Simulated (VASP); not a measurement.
Here is a VASP 6.6.1 calculation.

Contents of INCAR:

```
SYSTEM = Zn5Se2S3
PREC = Accurate
ENCUT = 600
EDIFF = 1E-6
ISMEAR = 0
SIGMA = 0.1
LREAL = .FALSE.
LASPH = .TRUE.
NELM = 80
ALGO = Normal
ISIF = 3
LWAVE = .FALSE.
LCHARG = .FALSE.
GGA = PE
IBRION = 2
NSW = 80
EDIFFG = -0.025
KPAR = 4
```

File KPOINTS:

```
Automatic mesh
0
G
  4 4 4
  0 0 0
```

The input POSCAR:

```
Zn5Se2S3
1.0
    0.0072499026     -3.8945783739      0.0667979054
    3.8764276235     -0.0072499026     -0.0310808389
   -2.0516156669      1.7149852672     13.6964849359
Zn Se S
5 2 3
Direct
    0.0461165524     -0.0342497934      0.0047110456
    0.5711915393      0.5939218582      0.2123006527
    0.1946388605      0.2039764755      0.3988066382
    0.8046337072      0.8377701083      0.5978607626
    0.3961833107      0.3531665420      0.7901452608
    0.5406987263      0.0549819069      0.1031495854
    0.9240051743      0.4471761946      0.8942689915
    0.1279863665      0.6641884383      0.3023729627
    0.7710740703      0.2314187813      0.4977357140
    0.3734716926      0.8976494884      0.6986483866
```

Potentials or basis: VASP PAW PBE potentials, release 64 (Zn, Se, S).

Run with:

```console
$ cat potpaw_PBE.64/Zn/POTCAR potpaw_PBE.64/Se/POTCAR potpaw_PBE.64/S/POTCAR > POTCAR
$ mpirun -np 4 vasp_std > vasp.out
```

(1) Predict the band gap on the k mesh.

(2) What does it give for the space group after relaxing (to 0.1 Å)?

## Answers

(1) 1.53 eV.

(2) I-4m2 (No. 119).

The PBE cell relaxation behind this (10 atoms in its input) took 48 min (wall time) on 4 MPI ranks of virtual AMD Turin. The host was shared with other jobs.
